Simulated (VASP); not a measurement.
# GdN (rocksalt type) (Fm-3m) in VASP: notebook

The runs below take GdN (rocksalt type) through electric field gradients, single point, with PBE.

All numbers are computed with VASP 6.6.1; they aren't measurements. Logs are shortened: lines on timing, memory, paths and dates and some standing lists are left out, and cuts for length are marked.

### Step 1. The cell of the first run

Symmetry: Fm-3m, No. 225, cubic system. Conventional cell: a = 5.049 Å, b = 5.049 Å, c = 5.049 Å, α = 90.00°, β = 90.00°, γ = 90.00°. Within 3.3 Å of Gd (site symmetry m-3m) lie 6 N at 2.52 Å. Within 3.3 Å of N (site symmetry m-3m) lie 6 Gd at 2.52 Å.

### Step 2. Electric field gradients, PBE, collinear spin, ferromagnetic start (16.09 Å³/atom)

INCAR reads:

```
SYSTEM = GdN
ALGO = Normal ; EDIFF = 1E-8
ENCUT = 520 ; GGA = PE
ISIF = 2 ; ISMEAR = -1
ISPIN = 2 ; LASPH = .TRUE.
LCHARG = .FALSE. ; LEFG = .TRUE.
LMAXMIX = 6 ; LORBIT = 11
LREAL = .FALSE. ; LWAVE = .FALSE.
MAGMOM = 7 0 ; NBANDS = 22
NELM = 150 ; PREC = Accurate
SIGMA = 0.05
```

KPOINTS reads:

```
k-points
0
G
  15 15 15
  0 0 0
```

POSCAR reads:

```
GdN
1.0
    0.0000000000      2.5245842131      2.5245842131
    2.5245842131      0.0000000000      2.5245842131
    2.5245842131      2.5245842131      0.0000000000
Gd N
1 1
Direct
    0.0000000000      0.0000000000      0.0000000000
    0.5000000000      0.5000000000      0.5000000000
```

Potentials or basis: VASP PAW PBE potentials, release 64 (Gd, N).

Launch:

```console
$ cat potpaw_PBE.64/Gd/POTCAR potpaw_PBE.64/N/POTCAR > POTCAR
$ mpirun -np 1 vasp_std > vasp.out
```

OUTCAR:

```text
SYSTEM = GdN
   EDIFF = 1E-8
   ENCUT = 520
   GGA = PE
   ISIF = 2
   ISMEAR = -1
   ISPIN = 2
   LASPH = .TRUE.
   LORBIT = 11
   LREAL = .FALSE.
   NELM = 150
   PREC = Accurate

 ion  position               nearest neighbor table
   1  0.000  0.000  0.000-   2 2.52   2 2.52   2 2.52   2 2.52   2 2.52   2 2.52
   2  0.500  0.500  0.500-   1 2.52   1 2.52   1 2.52   1 2.52   1 2.52   1 2.52

  LATTYP: Found a face centered cubic cell.
 ALAT       =     5.0491684262

  Lattice vectors:

 A1 = (   0.0000000000,   2.5245842131,   2.5245842131)
 A2 = (   2.5245842131,   0.0000000000,   2.5245842131)
 A3 = (   2.5245842131,   2.5245842131,   0.0000000000)

Analysis of symmetry for initial positions (statically):
=====================================================================
 Subroutine PRICEL returns:
 Original cell was already a primitive cell.

 Routine SETGRP: Setting up the symmetry group for a
 face centered cubic supercell.

 Subroutine GETGRP returns: Found 48 space group operations
 (whereof 48 operations were pure point group operations)
 out of a pool of 48 trial point group operations.

The static configuration has the point symmetry O_h .

Analysis of symmetry for dynamics (positions and initial velocities):
=====================================================================
 Subroutine PRICEL returns:
 Original cell was already a primitive cell.

 Routine SETGRP: Setting up the symmetry group for a
 face centered cubic supercell.

 Subroutine GETGRP returns: Found 48 space group operations
 (whereof 48 operations were pure point group operations)
 out of a pool of 48 trial point group operations.

The dynamic configuration has the point symmetry O_h .

Analysis of structural, dynamic, and magnetic symmetry:
=====================================================================
 Subroutine PRICEL returns:
 Original cell was already a primitive cell.

 Routine SETGRP: Setting up the symmetry group for a
 face centered cubic supercell.

 Subroutine GETGRP returns: Found 48 space group operations
 (whereof 48 operations were pure point group operations)
 out of a pool of 48 trial point group operations.

The overall configuration has the point symmetry O_h .

 Subroutine INISYM returns: Found 48 space group operations
 (whereof 48 operations are pure point group operations),
 and found     1 'primitive' translations

----------------------------------------------------------------------------------------

                                     Primitive cell

  volume of cell :      32.1810

  direct lattice vectors                    reciprocal lattice vectors
     0.000000000  2.524584213  2.524584213    -0.198052415  0.198052415  0.198052415
     2.524584213  0.000000000  2.524584213     0.198052415 -0.198052415  0.198052415
     2.524584213  2.524584213  0.000000000     0.198052415  0.198052415 -0.198052415

  length of vectors
     3.570301234  3.570301234  3.570301234     0.343036845  0.343036845  0.343036845

  position of ions in fractional coordinates (direct lattice)
     0.000000000  0.000000000  0.000000000
     0.500000000  0.500000000  0.500000000

  ion indices of the primitive-cell ions
   primitive index   ion index
                 1           1
                 2           2

----------------------------------------------------------------------------------------

 KPOINTS: k-points

Automatic generation of k-mesh.
 Grid dimensions read from file:
 generate k-points for:   15   15   15

 Generating k-lattice:

  Cartesian coordinates                     Fractional coordinates (reciprocal lattice)
    -0.013203494  0.013203494  0.013203494     0.066666667  0.000000000  0.000000000
     0.013203494 -0.013203494  0.013203494     0.000000000  0.066666667  0.000000000
     0.013203494  0.013203494 -0.013203494     0.000000000  0.000000000  0.066666667

  Length of vectors
     0.022869123  0.022869123  0.022869123

  Shift w.r.t. Gamma in fractional coordinates (k-lattice)
     0.000000000  0.000000000  0.000000000

 Subroutine IBZKPT returns following result:
 ===========================================

 Found    120 irreducible k-points:

 Following reciprocal coordinates:
            Coordinates               Weight
  0.000000  0.000000  0.000000      1.000000
  0.066667  0.000000  0.000000      8.000000
  0.133333  0.000000  0.000000      8.000000
  0.200000  0.000000  0.000000      8.000000
  0.266667  0.000000  0.000000      8.000000
  0.333333  0.000000  0.000000      8.000000
[... 16 lines left out ...]
  0.133333  0.133333  0.000000      6.000000
  0.200000  0.133333  0.000000     24.000000
 [... further k-points ...]
   k-points           NKPTS =    120   k-points in BZ     NKDIM =    120   number of bands    NBANDS=     22
   number of dos      NEDOS =    301   number of ions     NIONS =      2
   total plane-waves  NPLWV =  21952
   dimension x,y,z NGX =    28 NGY =   28 NGZ =   28
   dimension x,y,z NGXF=    56 NGYF=   56 NGZF=   56
   ions per type =               1   1
   NGX,Y,Z   is equivalent  to a cutoff of  13.04, 13.04, 13.04 a.u.
   NGXF,Y,Z  is equivalent  to a cutoff of  26.08, 26.08, 26.08 a.u.
 SYSTEM =  GdN
   PREC   = accura    normal or accurate (medium, high low for compatibility)
   ISTART =      0    job   : 0-new  1-cont  2-samecut
   ICHARG =      2    charge: 1-file 2-atom 10-const
   ISPIN  =      2    spin polarized calculation?
   LNONCOLLINEAR =      F non collinear calculations
   LSORBIT =      F    spin-orbit coupling
   LASPH  =      T    aspherical Exc in radial PAW
   ENCUT  =  520.0 eV  38.22 Ry    6.18 a.u.   6.64  6.64  6.64*2*pi/ulx,y,z
   NELM   =    150;   NELMIN=  2; NELMDL= -5     # of ELM steps
   EDIFF  = 0.1E-07   stopping-criterion for ELM
   LREAL  =      F    real-space projection
   EDIFFG = 0.1E-06   stopping-criterion for IOM
   NSW    =      0    number of steps for IOM
   IBRION =     -1    ionic relax: 0-MD 1-quasi-New 2-CG
   NFREE  =      0    steps in history (QN), initial steepest desc. (CG)
   ISIF   =      2    stress and relaxation
   ISYM   =      2    0-nonsym 1-usesym 2-fastsym
   POTIM  = 0.5000    time-step for ionic-motion
   TEBEG  =    0.0;   TEEND  =   0.0 temperature during run
   PSTRESS=    0.0 pullay stress
   NELECT =      23.0000    total number of electrons
   NUPDOWN=      -1.0000    fix difference up-down
   EMIN   =  10.00;   EMAX   =-10.00  energy-range for DOS
   EFERMI =   0.00;   METHOD = LEGACY
   ISMEAR =    -1;   SIGMA  =   0.05  broadening in eV -4-tet -1-fermi 0-gaus
   EFERMI_NEDOS =   21; number of points for ismear=-14 and -15
   IALGO  =     38    algorithm
   IMIX   =      4    mixing-type and parameters
     AMIX     =   0.40;   BMIX     =  1.00
     AMIX_MAG =   1.60;   BMIX_MAG =  1.00
  volume/ion in A,a.u.               =      16.09       108.58
  Fermi-wavevector in a.u.,A,eV,Ry     =   1.463696  2.765985 29.149207  2.142406
  Thomas-Fermi vector in A             =   2.579760
   LORBIT       =     11    0 simple, 1 ext, 2 COOP (PROOUT), +10 PAW based schemes
   GGA     = PE    functional components
   LHFCALC =     F    Hartree Fock is set to
   AEXX    =    0.0000 exact exchange contribution
   IVDW    =     0    specifies the selected vdW correction
   LEPSILON=     F    determine dielectric tensor
   LRPA    =     F    only Hartree local field effects (RPA)
 spin polarized calculation
  energy-cutoff  :      520.00
  volume of cell :       32.18
 maximum number of plane-waves:       893
   NGX = 13   NGY = 13   NGZ = 13

 number of electron      22.9999997 magnetization       6.9999824

 Free energy of the ion-electron system (eV)
  ---------------------------------------------------
  ext. energy  EPLUGINS =         0.00000000
  ---------------------------------------------------
  free energy    TOTEN  =       -23.19720586 eV

  energy without entropy =      -23.19668414  energy(sigma->0) =      -23.19694500

 E-fermi :   3.7542     XC(G=0): -11.3797

 val. band max:        3.7029927465   @ k =   0.0667   0.0000   0.0000
 cond. band min:       3.7643156897   @ k =   0.0667   0.0667   0.0000
 fundamental gap:      0.0613229432
 Fermi energy:         3.7541907132

 spin component 1

 k-point     1 :       0.0000    0.0000    0.0000
  band No.  band energies     occupation
      1     -40.1976      1.00000
      2     -17.2235      1.00000
      3     -17.2235      1.00000
      4     -17.2235      1.00000
      5      -9.2465      1.00000
      6      -0.0080      1.00000
[... 14 lines left out ...]
     21       8.1867      0.00000
     22      14.2074      0.00000
[... 552 lines left out ...]
  band No.  band energies     occupation
      1     -40.1705      1.00000
      2     -17.5229      1.00000
      3     -17.2988      1.00000
      4     -17.2894      1.00000
      5      -8.7595      1.00000
      6      -0.0669      1.00000
[... 14 lines left out ...]
     21      11.0155      0.00000
     22      16.3446      0.00000

 [... further k-points ...]

 spin component 2

 k-point     1 :       0.0000    0.0000    0.0000
  band No.  band energies     occupation
      1     -37.0930      1.00000
      2     -14.9778      1.00000
      3     -14.9778      1.00000
      4     -14.9778      1.00000
      5      -9.2470      1.00000
      6       2.8663      1.00000
[... 14 lines left out ...]
     21       9.1392      0.00000
     22      15.0938      0.00000
[... 552 lines left out ...]
  band No.  band energies     occupation
      1     -37.0578      1.00000
      2     -15.3984      1.00000
      3     -15.0713      1.00000
      4     -15.0593      1.00000
      5      -8.6781      1.00000
      6       1.3702      1.00000
[... 14 lines left out ...]
     21      11.7864      0.00000
     22      17.2232      0.00000

 [... further k-points ...]

------------------------ aborting loop because EDIFF is reached ----------------------------------------

  FORCE on cell =-STRESS in cart. coord.  units (eV):
  Direction    XX          YY          ZZ          XY          YZ          ZX
  --------------------------------------------------------------------------------------
  -------------------------------------------------------------------------------------
  Total       -1.0555396     -1.0555396     -1.0555396      0.0000000     -0.0000000      0.0000000
  in kB      -52.5515491    -52.5515491    -52.5515491      0.0000000     -0.0000000      0.0000000
  external PRESSURE =     -52.5515491 kB  Pullay stress =       0.0000000 kB

 VOLUME and BASIS-vectors are now :
 -----------------------------------------------------------------------------
  energy-cutoff  :      520.00
  volume of cell :       32.18
      direct lattice vectors                 reciprocal lattice vectors
     0.000000000  2.524584213  2.524584213    -0.198052415  0.198052415  0.198052415
     2.524584213  0.000000000  2.524584213     0.198052415 -0.198052415  0.198052415
     2.524584213  2.524584213  0.000000000     0.198052415  0.198052415 -0.198052415

 POSITION                                       TOTAL-FORCE (eV/Angst)
 -----------------------------------------------------------------------------------
      0.00000      0.00000      0.00000         0.000000     -0.000000      0.000000
      2.52458      2.52458      2.52458        -0.000000      0.000000     -0.000000
 -----------------------------------------------------------------------------------
    total drift:                                0.000000      0.000000      0.000000

  FREE ENERGIE OF THE ION-ELECTRON SYSTEM (eV)
  ---------------------------------------------------
  free  energy   TOTEN  =       -23.1972058646 eV

  energy  without entropy=      -23.1966841374  energy(sigma->0) =      -23.19694500

 Electric field gradients (V/A^2)
---------------------------------------------------------------------
 ion       V_xx      V_yy      V_zz      V_xy      V_xz      V_yz
---------------------------------------------------------------------
   1       0.000    -0.000    -0.000    -0.002    -0.002    -0.002
   2       0.000    -0.000    -0.000    -0.000    -0.000    -0.000
---------------------------------------------------------------------

 Electric field gradients after diagonalization (V/A^2)
 (convention: |V_zz| > |V_xx| > |V_yy|)
----------------------------------------------------------------------
 ion       V_xx      V_yy      V_zz     asymmetry (V_yy - V_xx)/ V_zz
----------------------------------------------------------------------
   1       0.002     0.002    -0.003       0.000
   2       0.000     0.000    -0.000       0.000
----------------------------------------------------------------------

           NMR quadrupolar parameters

 Cq : quadrupolar parameter    Cq=e*Q*V_zz/h
 eta: asymmetry parameters     (V_yy - V_xx)/ V_zz
 Q  : nuclear electric quadrupole moment in mb (millibarn)
----------------------------------------------------------------------
 ion       Cq(MHz)       eta       Q (mb)
----------------------------------------------------------------------
   1      -0.000       0.000       1.000
   2      -0.000       0.000       1.000
----------------------------------------------------------------------

 total charge

# of ion       s       p       d       f       tot
--------------------------------------------------
    1        2.032   5.655   0.508   7.000  15.196
    2        1.248   2.365   0.000   0.000   3.613
--------------------------------------------------
tot          3.280   8.020   0.508   7.000  18.808

 magnetization (x)

# of ion       s       p       d       f       tot
--------------------------------------------------
    1       -0.006  -0.082   0.079   6.812   6.804
    2       -0.007  -0.074   0.000   0.000  -0.080
--------------------------------------------------
tot         -0.012  -0.155   0.079   6.812   6.724
```

Run time: 5.7 min. Hardware: 1 thread of Intel Xeon 6975P-C (Granite Rapids), shared host; peak memory 0.31 GiB.

Results:

```yaml
Free_energy: -23.1972 eV
Pressure: -5.3 GPa
Band_gap_on_the_k_mesh: zero (filled and empty bands overlap)
Net_moment: 7.00 μB per cell
Site_moments: Gd +6.80; N -0.08 μB
Largest_electric_field_gradient_by_atom: under 0.05 V/Å² on every atom
Valence_electrons_inside_the_program's_atomic_spheres: Gd 15.20; N 3.61
```

Caveat: the cell stands under tension; spin-orbit coupling is left out, which moves the levels of the heavy elements; a cell with one magnetic atom can't hold antiferromagnetic order, which such compounds often take; semilocal functionals describe open f shells poorly, which spoils levels, moments and volumes. The state reached can hang on the start; a lower one may exist.

### Step 3. Single point, PBE, collinear spin, ferromagnetic start

This run uses another cell than the first one, of 15.47 Å³/atom.

POSCAR reads:

```
GdN
1.0
    0.0000000000      2.4917936937      2.4917936937
    2.4917936937      0.0000000000      2.4917936937
    2.4917936937      2.4917936937      0.0000000000
Gd N
1 1
Direct
    0.0000000000      0.0000000000      0.0000000000
    0.5000000000      0.5000000000      0.5000000000
```

INCAR.step1 reads:

```
SYSTEM = GdN
  PREC = Accurate
  ENCUT = 520
  EDIFF = 1E-7
  ISMEAR = -1
  SIGMA = 0.05
  LREAL = .FALSE.
  LASPH = .TRUE.
  NELM = 150
  ALGO = Normal
  ISIF = 2
  LWAVE = .FALSE.
  LCHARG = .TRUE.
  ISPIN = 2
  MAGMOM = 7 0
  LMAXMIX = 6
  GGA = PE
  NBANDS = 22
```

KPOINTS.step1 reads:

```
Automatic mesh
0
G
  15 15 15
  0 0 0
```

INCAR.step2 reads:

```
SYSTEM = GdN
  PREC = Accurate
  ENCUT = 520
  EDIFF = 1E-7
  ISMEAR = -5
  SIGMA = 0.05
  LREAL = .FALSE.
  LASPH = .TRUE.
  NELM = 150
  ALGO = Normal
  ISIF = 2
  LWAVE = .FALSE.
  LCHARG = .FALSE.
  ISPIN = 2
  MAGMOM = 7 0
  LORBIT = 11
  LMAXMIX = 6
  GGA = PE
  NBANDS = 22
  NEDOS = 1001
  ICHARG = 11
```

KPOINTS.step2 reads:

```
Automatic mesh
0
G
  23 23 23
  0 0 0
```

Potentials or basis: VASP PAW PBE potentials, release 64 (Gd, N).

Launch:

```console
$ cat potpaw_PBE.64/Gd/POTCAR potpaw_PBE.64/N/POTCAR > POTCAR
$ cp INCAR.step1 INCAR
$ cp KPOINTS.step1 KPOINTS
$ mpirun -np 1 vasp_std > vasp.out
$ cp INCAR.step2 INCAR
$ cp KPOINTS.step2 KPOINTS
$ mpirun -np 1 vasp_std > vasp.out
```

Run time: 8.6 min. Hardware: 1 thread of Intel Xeon 6975P-C (Granite Rapids), shared host; peak memory 0.51 GiB.

The run converged. Its results:

```
Net moment                                            : 7.00 μB per cell
Site moments                                          : Gd +6.80; N -0.09 μB
Valence electrons inside the program's atomic spheres : Gd 15.23; N 3.63
```

Levels at points of the mesh, in eV from the Fermi level:
Spin up:
```tsv
k point	band 13	band 14	band 15	band 16	band 17	band 18
(0.00, 0.00, 0.00)	0.19	0.19	0.19	2.44	2.44	2.44
```
Spin down:
```csv
k point,band 5,band 6,band 7,band 8,band 9,band 10,band 11,band 12
"(0.00, 0.00, 0.00)",-13.11,-0.93,-0.93,-0.93,1.64,2.18,2.18,2.18
```

Caveat: spin-orbit coupling is left out, which moves the levels of the heavy elements; a cell with one magnetic atom can't hold antiferromagnetic order, which such compounds often take; semilocal functionals describe open f shells poorly, which spoils levels, moments and volumes. The state reached can hang on the start; a lower one may exist.

The gap in the log of VASP goes by the Fermi energy; the results here count the filled bands.